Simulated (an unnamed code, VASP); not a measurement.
Two plane-wave programs on Na

```
Na
1.0
     0.00000    2.66255    2.66255
     2.66255    0.00000    2.66255
     2.66255    2.66255    0.00000
Na
1
Direct
  0.00000 0.00000 0.00000
```

Alike in both runs: task single point; functional HSE06; k mesh 8 × 8 × 8; occupations gaussian, width 0.05 eV; no spin polarisation.

```csv
,VASP,unnamed code
version,VASP 6.6.1,unnamed code
potentials or method,"VASP PAW PBE potentials, release 64 (Na_pv)","scalar-relativistic, plane waves, PAW"
plane-wave cutoff (eV),520,420
valence electrons in the cell,7,9
```

```tsv
	VASP	unnamed code	unnamed code less VASP
gap on the k mesh at the Fermi level (eV)	none	none	-
pressure (GPa)	0.0	0.0	+0.03
```

A gap of «none» marks a metal or a gap that the smearing closes. The functional is the same, so the differences come from potentials, cutoffs and numerics. VASP's potentials hold 7 valence electrons a cell and the unnamed code's 9, so a difference there can come from the potentials and not from the codes. The unnamed code's warnings: filled band counts differ across k points, stress exchange threshold loose, stress scf threshold loose.
